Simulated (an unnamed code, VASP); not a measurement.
Two plane-wave programs on Ag

File INCAR:

```
PREC = Accurate
ENCUT = 600
EDIFF = 1E-7
ISMEAR = 0
SIGMA = 0.1
LREAL = False
LASPH = True
NELM = 60
ALGO = Normal
ISIF = 3
LWAVE = False
LCHARG = False
IBRION = 2
NSW = 100
EDIFFG = -0.002
```

Contents of KPOINTS:

```
Automatic mesh
0
Gamma
  18 18 18
```

Contents of POSCAR:

```
Ag
1.0
    0.0000000000      2.0046159250      2.0046159250
    2.0046159250      0.0000000000      2.0046159250
    2.0046159250      2.0046159250      0.0000000000
Ag
1
Direct
    0.0000000000      0.0000000000      0.0000000000
```

Input for the unnamed code:

```yaml
crystal:
  lattice:
    - [0.0, 2.004615925, 2.004615925]
    - [2.004615925, 0.0, 2.004615925]
    - [2.004615925, 2.004615925, 0.0]
  atoms:
    - { symbol: Ag, position: [0.0, 0.0, 0.0] }
basis:
  ecutwfc: 420
kpoints:
  mp_grid: { grid: [18, 18, 18] }
hamiltonian:
  xc: lda
  pseudopotentials: { kind: paw, paw: { folder: soft_1 } }
scf:
  occupations: { method: gaussian, width: 0.1 }
output:
  forces: true
  stress: true
  eigenvalues: true
relax:
  adjacent_minimum: "off"
  f_tol: 0.002
  max_steps: 80
  cell: { stress_tol: 0.02 }
```

Alike in both runs: task relaxation of cell and atoms; functional LDA; k mesh 18 × 18 × 18; occupations gaussian, width 0.1 eV; no spin polarisation.

```csv
,VASP,unnamed code
version,VASP 6.6.1,unnamed code
potentials or method,"VASP PAW LDA potentials, release 64 (Ag)","scalar-relativistic, plane waves, PAW"
plane-wave cutoff (eV),600,420
valence electrons in the cell,11,19
```

```csv
,VASP,unnamed code,unnamed code less VASP
"gap on the k mesh at the Fermi level, each at its own relaxed structure (eV)",none,none,-
relaxed volume (Å³/atom),16.04,16.03,-0.010
relaxed length of the cell vector where the two differ most in proportion (Å),2.831,2.830,-0.0006
```

The unnamed code warns that its potentials were made for another functional, while VASP's fit it. LDA's correlation is that of Perdew and Zunger in VASP and of Perdew and Wang (1992) in the unnamed code. A gap of «none» marks a metal or a gap that the smearing closes. VASP's potentials hold 11 valence electrons a cell and the unnamed code's 19, so a difference there can come from the potentials and not from the codes.

Time and hardware:

- unnamed code: 2.6 s of wall time on 4 threads of an Arm Neoverse V2, started by `dft run input.yaml --threads 4 --pin off --max-ram 10240MiB --backend cpu --events-out ev --progress --plain --runs-dir out`.

Each run was timed once on a host shared with other jobs, which can slow it. The unnamed code's time covers its whole relaxation, of 4 steps. The unnamed code was a development build. These times show the scale of the cost.
